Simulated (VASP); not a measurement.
# RbTl2N (P4/mmm) in VASP: notebook

The runs below take RbTl2N through single point, relaxation of cell and atoms, with PBE.

Program: VASP 6.6.1. These are calculated values, not measurements. Logs are shortened: lines on timing, memory, paths and dates and some standing lists are left out, and cuts for length are marked.

**1. The cell of the first run**

It takes space group P4/mmm (No. 123, tetragonal). The conventional cell has a = 3.460 Å, b = 3.460 Å, c = 8.460 Å, α = 90.00°, β = 90.00°, γ = 90.00°. Rb (site symmetry 4/mmm) has 4 Rb at 3.46 Å and 8 Tl at 3.71 Å and 2 N at 4.23 Å within 4.5 Å. Tl (site symmetry 4mm) has 4 N at 2.84 Å and 5 Tl at 2.88 to 3.46 Å and 4 Rb at 3.71 Å within 3.8 Å. N (site symmetry 4/mmm) has 8 Tl at 2.84 Å and 4 N at 3.46 Å within 3.7 Å.

The cell was generated, and may not be a known phase.

**2. Single point, PBE**

The input, INCAR:

```
  PREC = Accurate
  ENCUT = 600
  EDIFF = 1E-6
  ISMEAR = 0
  SIGMA = 0.15
  LREAL = False
  LASPH = True
  NELM = 120
  ALGO = Normal
  ISIF = 2
  LWAVE = False
  LCHARG = False
  GGA = PE
  NBANDS = 28
  GGA_COMPAT = False
```

The input, KPOINTS:

```
Automatic mesh
0
Gamma
  3 3 2
```

The input, POSCAR:

```
RbTl2N
1.0
    3.4601690164      0.0000000000      0.0000000000
    0.0000000000      3.4601690164      0.0000000000
    0.0000000000      0.0000000000      8.4598834518
Rb Tl N
1 2 1
Direct
    0.0000000000      0.0000000000      0.0000000000
    0.5000000000      0.5000000000      0.6703687986
    0.5000000000      0.5000000000      0.3296312014
    0.0000000000      0.0000000000      0.5000000000
```

Potentials or basis: VASP PAW PBE potentials, release 64 (Rb_sv, Tl_d, N).

Command:

```
cat potpaw_PBE.64/Rb_sv/POTCAR potpaw_PBE.64/Tl_d/POTCAR potpaw_PBE.64/N/POTCAR > POTCAR
mpirun -np 1 vasp_std > vasp.out
```

OUTCAR:

```text
PREC = Accurate
   ENCUT = 600
   EDIFF = 1E-6
   ISMEAR = 0
   LREAL = False
   LASPH = True
   NELM = 120
   ISIF = 2
   GGA = PE

 ion  position               nearest neighbor table
   1  0.000  0.000  0.000-   2 3.71   3 3.71   2 3.71   3 3.71   2 3.71   3 3.71   2 3.71   3 3.71

   2  0.500  0.500  0.670-   4 2.84   4 2.84   4 2.84   4 2.84   3 2.88   1 3.71   1 3.71   1 3.71
                             1 3.71
   3  0.500  0.500  0.330-   4 2.84   4 2.84   4 2.84   4 2.84   2 2.88   1 3.71   1 3.71   1 3.71
                             1 3.71
   4  0.000  0.000  0.500-   2 2.84   3 2.84   2 2.84   3 2.84   2 2.84   3 2.84   2 2.84   3 2.84

  LATTYP: Found a simple tetragonal cell.
 ALAT       =     3.4601690164
 C/A-ratio  =     2.4449335890

  Lattice vectors:

 A1 = (   3.4601690164,   0.0000000000,   0.0000000000)
 A2 = (   0.0000000000,   3.4601690164,   0.0000000000)
 A3 = (   0.0000000000,   0.0000000000,   8.4598834518)

Analysis of symmetry for initial positions (statically):
=====================================================================
 Subroutine PRICEL returns:
 Original cell was already a primitive cell.

 Routine SETGRP: Setting up the symmetry group for a
 simple tetragonal supercell.

 Subroutine GETGRP returns: Found 16 space group operations
 (whereof 16 operations were pure point group operations)
 out of a pool of 16 trial point group operations.

The static configuration has the point symmetry D_4h.

Analysis of symmetry for dynamics (positions and initial velocities):
=====================================================================
 Subroutine PRICEL returns:
 Original cell was already a primitive cell.

 Routine SETGRP: Setting up the symmetry group for a
 simple tetragonal supercell.

 Subroutine GETGRP returns: Found 16 space group operations
 (whereof 16 operations were pure point group operations)
 out of a pool of 16 trial point group operations.

The dynamic configuration has the point symmetry D_4h.

 Subroutine INISYM returns: Found 16 space group operations
 (whereof 16 operations are pure point group operations),
 and found     1 'primitive' translations

----------------------------------------------------------------------------------------

                                     Primitive cell

  volume of cell :     101.2882

  direct lattice vectors                    reciprocal lattice vectors
     3.460169016  0.000000000  0.000000000     0.289003224  0.000000000  0.000000000
     0.000000000  3.460169016  0.000000000     0.000000000  0.289003224  0.000000000
     0.000000000  0.000000000  8.459883452     0.000000000  0.000000000  0.118204938

  length of vectors
     3.460169016  3.460169016  8.459883452     0.289003224  0.289003224  0.118204938

  position of ions in fractional coordinates (direct lattice)
     0.000000000  0.000000000  0.000000000
     0.500000000  0.500000000  0.670368799
     0.500000000  0.500000000  0.329631201
     0.000000000  0.000000000  0.500000000

  ion indices of the primitive-cell ions
   primitive index   ion index
                 1           1
                 2           2
                 3           3
                 4           4

----------------------------------------------------------------------------------------

 KPOINTS: Automatic mesh

Automatic generation of k-mesh.
 Grid dimensions read from file:
 generate k-points for:    3    3    2

 Generating k-lattice:

  Cartesian coordinates                     Fractional coordinates (reciprocal lattice)
     0.096334408  0.000000000  0.000000000     0.333333333  0.000000000  0.000000000
     0.000000000  0.096334408  0.000000000     0.000000000  0.333333333  0.000000000
     0.000000000  0.000000000  0.059102469     0.000000000  0.000000000  0.500000000

  Length of vectors
     0.096334408  0.096334408  0.059102469

  Shift w.r.t. Gamma in fractional coordinates (k-lattice)
     0.000000000  0.000000000  0.000000000

 Subroutine IBZKPT returns following result:
 ===========================================

 Found      6 irreducible k-points:

 Following reciprocal coordinates:
            Coordinates               Weight
  0.000000  0.000000  0.000000      1.000000
  0.333333  0.000000  0.000000      4.000000
  0.333333  0.333333  0.000000      4.000000
  0.000000  0.000000  0.500000      1.000000
  0.333333  0.000000  0.500000      4.000000
  0.333333  0.333333  0.500000      4.000000
   k-points           NKPTS =      6   k-points in BZ     NKDIM =      6   number of bands    NBANDS=     28
   number of dos      NEDOS =    301   number of ions     NIONS =      4
   total plane-waves  NPLWV =  54880
   dimension x,y,z NGX =    28 NGY =   28 NGZ =   70
   dimension x,y,z NGXF=    56 NGYF=   56 NGZF=  140
   ions per type =               1   2   1
   NGX,Y,Z   is equivalent  to a cutoff of  13.45, 13.45, 13.76 a.u.
   NGXF,Y,Z  is equivalent  to a cutoff of  26.91, 26.91, 27.51 a.u.
 SYSTEM =  unknown system
   PREC   = accura    normal or accurate (medium, high low for compatibility)
   ISTART =      0    job   : 0-new  1-cont  2-samecut
   ICHARG =      2    charge: 1-file 2-atom 10-const
   ISPIN  =      1    spin polarized calculation?
   LNONCOLLINEAR =      F non collinear calculations
   LSORBIT =      F    spin-orbit coupling
   LASPH  =      T    aspherical Exc in radial PAW
   ENCUT  =  600.0 eV  44.10 Ry    6.64 a.u.   6.91  6.91 16.90*2*pi/ulx,y,z
   NELM   =    120;   NELMIN=  2; NELMDL= -5     # of ELM steps
   EDIFF  = 0.1E-05   stopping-criterion for ELM
   LREAL  =      F    real-space projection
   EDIFFG = 0.1E-04   stopping-criterion for IOM
   NSW    =      0    number of steps for IOM
   IBRION =     -1    ionic relax: 0-MD 1-quasi-New 2-CG
   NFREE  =      0    steps in history (QN), initial steepest desc. (CG)
   ISIF   =      2    stress and relaxation
   ISYM   =      2    0-nonsym 1-usesym 2-fastsym
   POTIM  = 0.5000    time-step for ionic-motion
   TEBEG  =    0.0;   TEEND  =   0.0 temperature during run
   PSTRESS=    0.0 pullay stress
   NELECT =      40.0000    total number of electrons
   NUPDOWN=      -1.0000    fix difference up-down
   EMIN   =  10.00;   EMAX   =-10.00  energy-range for DOS
   EFERMI =   0.00;   METHOD = LEGACY
   ISMEAR =     0;   SIGMA  =   0.15  broadening in eV -4-tet -1-fermi 0-gaus
   EFERMI_NEDOS =   21; number of points for ismear=-14 and -15
   IALGO  =     38    algorithm
   IMIX   =      4    mixing-type and parameters
     AMIX     =   0.40;   BMIX     =  1.00
     AMIX_MAG =   1.60;   BMIX_MAG =  1.00
  volume/ion in A,a.u.               =      25.32       170.88
  Fermi-wavevector in a.u.,A,eV,Ry     =   1.201089  2.269729 19.627963  1.442615
  Thomas-Fermi vector in A             =   2.336907
   LORBIT       =      0    0 simple, 1 ext, 2 COOP (PROOUT), +10 PAW based schemes
   GGA     = PE    functional components
   LHFCALC =     F    Hartree Fock is set to
   AEXX    =    0.0000 exact exchange contribution
   IVDW    =     0    specifies the selected vdW correction
   LEPSILON=     F    determine dielectric tensor
   LRPA    =     F    only Hartree local field effects (RPA)
 non-spin polarized calculation
 Gauss-broadening in eV      SIGMA  =   0.15
  energy-cutoff  :      600.00
  volume of cell :      101.29
 maximum number of plane-waves:      3414
 NGX is ok and might be reduce to    28

 number of electron      39.9999997 magnetization

 Free energy of the ion-electron system (eV)
  ---------------------------------------------------
  ext. energy  EPLUGINS =         0.00000000
  ---------------------------------------------------
  free energy    TOTEN  =       -10.55618331 eV

  energy without entropy =      -10.52662333  energy(sigma->0) =      -10.54140332

 E-fermi :   5.1089     XC(G=0):  -9.5830

 val. band max:        5.0452557757   @ k =   0.0000   0.0000   0.0000
 cond. band min:       5.1443413803   @ k =   0.0000   0.0000   0.5000
 fundamental gap:      0.0990856046
 Fermi energy:         5.1089257323

 k-point     1 :       0.0000    0.0000    0.0000
  band No.  band energies     occupation
      1     -24.0819      2.00000
      2      -8.2606      2.00000
      3      -7.9151      2.00000
      4      -7.6346      2.00000
      5      -7.6346      2.00000
      6      -7.0876      2.00000
[... 20 lines left out ...]
     27      12.2698      0.00000
     28      12.2698      0.00000

 k-point     2 :       0.3333    0.0000    0.0000
  band No.  band energies     occupation
      1     -23.9829      2.00000
      2      -8.6480      2.00000
      3      -8.0963      2.00000
      4      -7.6926      2.00000
      5      -7.5327      2.00000
      6      -7.0247      2.00000
[... 20 lines left out ...]
     27      10.7333      0.00000
     28      11.7725      0.00000

 k-point     3 :       0.3333    0.3333    0.0000
  band No.  band energies     occupation
      1     -23.8878      2.00000
      2      -8.5041      2.00000
      3      -8.4474      2.00000
      4      -7.9451      2.00000
      5      -7.5870      2.00000
      6      -6.9667      2.00000
[... 20 lines left out ...]
     27      10.3460      0.00000
     28      10.9410      0.00000

 k-point     4 :       0.0000    0.0000    0.5000
  band No.  band energies     occupation
      1     -24.0819      2.00000
      2      -8.3604      2.00000
      3      -7.7937      2.00000
      4      -7.6321      2.00000
      5      -7.6321      2.00000
      6      -7.0726      2.00000
[... 20 lines left out ...]
     27      11.8924      0.00000
     28      11.8924      0.00000

 k-point     5 :       0.3333    0.0000    0.5000
  band No.  band energies     occupation
      1     -23.9829      2.00000
      2      -8.6386      2.00000
      3      -8.1058      2.00000
      4      -7.6977      2.00000
      5      -7.5318      2.00000
      6      -7.0328      2.00000
[... 20 lines left out ...]
     27      11.4528      0.00000
     28      11.5961      0.00000

 k-point     6 :       0.3333    0.3333    0.5000
  band No.  band energies     occupation
      1     -23.8878      2.00000
      2      -8.4990      2.00000
      3      -8.4452      2.00000
      4      -7.9607      2.00000
      5      -7.5784      2.00000
      6      -6.9727      2.00000
[... 20 lines left out ...]
     27      10.8132      0.00000
     28      10.9114      0.00000

------------------------ aborting loop because EDIFF is reached ----------------------------------------

  FORCE on cell =-STRESS in cart. coord.  units (eV):
  Direction    XX          YY          ZZ          XY          YZ          ZX
  --------------------------------------------------------------------------------------
  -------------------------------------------------------------------------------------
  Total        0.0651864      0.0651864      0.1545304      0.0000000      0.0000000      0.0000000
  in kB        1.0311186      1.0311186      2.4443616      0.0000000      0.0000000      0.0000000
  external PRESSURE =       1.5021996 kB  Pullay stress =       0.0000000 kB

 VOLUME and BASIS-vectors are now :
 -----------------------------------------------------------------------------
  energy-cutoff  :      600.00
  volume of cell :      101.29
      direct lattice vectors                 reciprocal lattice vectors
     3.460169016  0.000000000  0.000000000     0.289003224  0.000000000  0.000000000
     0.000000000  3.460169016  0.000000000     0.000000000  0.289003224  0.000000000
     0.000000000  0.000000000  8.459883452     0.000000000  0.000000000  0.118204938

 POSITION                                       TOTAL-FORCE (eV/Angst)
 -----------------------------------------------------------------------------------
      0.00000      0.00000      0.00000        -0.000000      0.000000      0.000000
      1.73008      1.73008      5.67124        -0.000000     -0.000000     -0.043527
      1.73008      1.73008      2.78864         0.000000     -0.000000      0.043527
      0.00000      0.00000      4.22994        -0.000000      0.000000      0.000000
 -----------------------------------------------------------------------------------
    total drift:                                0.000000      0.000000      0.000000

  FREE ENERGIE OF THE ION-ELECTRON SYSTEM (eV)
  ---------------------------------------------------
  free  energy   TOTEN  =       -10.5561833107 eV

  energy  without entropy=      -10.5266233289  energy(sigma->0) =      -10.54140332
```

Run time: 32 s. Hardware: 1 thread of Intel Xeon 8481C, shared host; peak memory 0.23 GiB.

Results:

* Free energy: -10.5562 eV
* Pressure: 0.2 GPa
* Largest force: 0.044 eV/Å
* Band gap on the k mesh: 0.05 eV (least direct gap 0.52 eV)

Forces on the atoms (eV/Å):
```
Rb   0.000  0.000  0.000
Tl   0.000  0.000 -0.044
Tl   0.000  0.000  0.044
N    0.000  0.000  0.000
```

Levels at points of the mesh, in eV from the valence-band top:
```
           k point  band 16  band 17  band 18  band 19  band 20  band 21  band 22  band 23  band 24  band 25
(0.00, 0.00, 0.00)    -6.72    -6.67    -1.65    -0.46    -0.46     0.05     1.99     2.46     4.99     5.56
(0.00, 0.00, 0.50)    -7.20    -6.27    -1.21    -0.47    -0.47     0.15     1.33     2.46     4.58     5.79
```

Caveat: the k points lie up to 0.61 Å⁻¹ apart; the smearing spreads over this small gap; spin-orbit coupling is left out, which moves the levels of the heavy elements.

**3. Relaxation of cell and atoms, PBE**

This run uses another cell than the first one, of 31.49 Å³/atom.

The input, INCAR:

```
SYSTEM = RbTl2N
PREC = Accurate
ENCUT = 600
EDIFF = 1E-7
ISMEAR = 0
SIGMA = 0.15
LREAL = .FALSE.
LASPH = .TRUE.
NELM = 120
ALGO = Normal
ISIF = 3
LWAVE = .FALSE.
LCHARG = .FALSE.
GGA = PE
IBRION = 2
NSW = 36
EDIFFG = -0.08
GGA_COMPAT = .FALSE.
NELMIN = 4
```

The input, KPOINTS:

```
regular mesh
0
G
  3 3 3
  0 0 0
```

The input, POSCAR:

```
RbTl2N
1.0
    5.1993053600      0.0000000000      0.0000000000
    0.0000000000      5.1993053600      0.0000000000
    0.0000000000      0.0000000000      4.6597213600
Rb Tl N
1 2 1
Direct
    0.0000000000      0.0000000000      0.0000000000
    0.5000000000      0.0000000000      0.5000000000
    0.0000000000      0.5000000000      0.5000000000
    0.0000000000      0.0000000000      0.5000000000
```

Potentials or basis: VASP PAW PBE potentials, release 64 (Rb_sv, Tl_d, N).

Command:

```
cat potpaw_PBE.64/Rb_sv/POTCAR potpaw_PBE.64/Tl_d/POTCAR potpaw_PBE.64/N/POTCAR > POTCAR
mpirun -np 1 vasp_std > vasp.out
```

Run time: 6.8 min. Hardware: 1 thread of Intel Xeon 8481C, shared host; peak memory 0.27 GiB.

The run converged. Its results:

```yaml
Free_energy: -10.8545 eV
Relaxed_volume: 37.82 Å³/atom
Relaxed_cell: a = 5.003 Å, b = 5.003 Å, c = 6.044 Å, α = 90.00°, β = 90.00°, γ = 90.00°
Space_group_after_relaxing_to_0.1_Å: P4/mmm (No. 123)
Energy_gained_by_relaxing: 298.8 meV/atom
Ionic_steps: 11
Pressure_after_relaxing: 0.0 GPa
Band_gap_on_the_k_mesh: zero (bands 20 and 21 overlap by 0.02 eV)
```

Stress tensor (GPa, compression positive):
```
 0.05  0.00  0.00
 0.00  0.05  0.00
 0.00  0.00 -0.14
```

The path:
```
step  energy change (eV)  largest force (eV/Å)  pressure (GPa)  volume (Å³)
   1              0.0000                0.0000            5.43       125.97
   2             -0.5169                0.0000            1.49       146.28
   3             -0.7406                0.0000           -0.42       165.10
   4             -0.4837                0.0000           -2.60       206.85
   5             -0.7608                0.0000           -1.25       175.84
   6             -0.9794                0.0000           -1.75       175.44
   7             -1.0337                0.0000           -1.89       174.63
   8             -1.1842                0.0000           -0.62       156.73
   9             -1.1936                0.0000           -0.09       152.03
  10             -1.1936                0.0000           -0.04       151.60
  11             -1.1954                0.0000           -0.02       151.28
```

Final structure:
```
CELL_PARAMETERS angstrom
5.00294 0.00000 0.00000
0.00000 5.00294 0.00000
0.00000 0.00000 6.04413
ATOMIC_POSITIONS crystal
Rb 0.00000 0.00000 0.00000
Tl 0.50000 0.00000 0.50000
Tl 0.00000 0.50000 0.50000
N 0.00000 0.00000 0.50000
```

Levels at points of the mesh, in eV from the Fermi level:
```
           k point  band 16  band 17  band 18  band 19  band 20  band 21  band 22  band 23  band 24
(0.00, 0.00, 0.00)    -5.59    -3.84    -3.17    -3.17    -1.92     1.10     1.34     2.85     2.85
```

Caveat: the k points lie up to 0.42 Å⁻¹ apart in the final cell; the volume moved by over 15 % at a fixed basis, so the end points are rough; spin-orbit coupling is left out, which moves the levels of the heavy elements.

(Part 1 of 3 ends here.)

The gap in the log of VASP goes by the Fermi energy; the results here count the filled bands.